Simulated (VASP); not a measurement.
Al2Ru, 3 atoms in the cell. It takes space group I4/mmm (No. 139, tetragonal). The conventional cell has a = 2.916 Å, b = 2.916 Å, c = 7.858 Å, α = 90.00°, β = 90.00°, γ = 90.00°. Al (site symmetry 4mm) has 5 Ru at 2.41 to 2.68 Å and 9 Al at 2.50 to 2.92 Å within 3.2 Å. Ru (site symmetry 4/mmm) has 10 Al at 2.41 to 2.68 Å and 4 Ru at 2.92 Å within 3.2 Å. 

| Property | Result |
| --- | --- |
| Program | VASP 6.6.1 |
| Task | single point |
| Functional | LDA |
| Potentials or basis | VASP PAW LDA potentials, release 64 (Al, Ru_pv) |
| Cutoff | 520 eV |
| k mesh | 20 × 20 × 20 |
| Occupations | gaussian, width 0.15 eV |
| Spin | collinear spin, ferromagnetic start |
| Starting moments | [0.0, 0.0, 0.188] μB |
| Fixed moment | 0.1875 μB |
| Dipole correction | no |
| Further INCAR settings | ALGO = Normal; EDIFF = 1e-06; NBANDS = 21 |

Potentials or basis: VASP PAW LDA potentials, release 64 (Al, Ru_pv).

Command:

```bash
$ cat potpaw_LDA.64/Al/POTCAR potpaw_LDA.64/Ru_pv/POTCAR > POTCAR
$ mpirun -np 1 vasp_std > vasp.out
```

Hardware: 1 thread of Intel(R) Xeon(R) 6975P-C (Granite Rapids) (shared host).

Task: How long does it take, and how much memory?

Result: Run time: 9.5 min on 1 thread of Intel(R) Xeon(R) 6975P-C (Granite Rapids) (shared host), peak memory 0.71 GiB. Counts: scf iterations 13, k points 641.
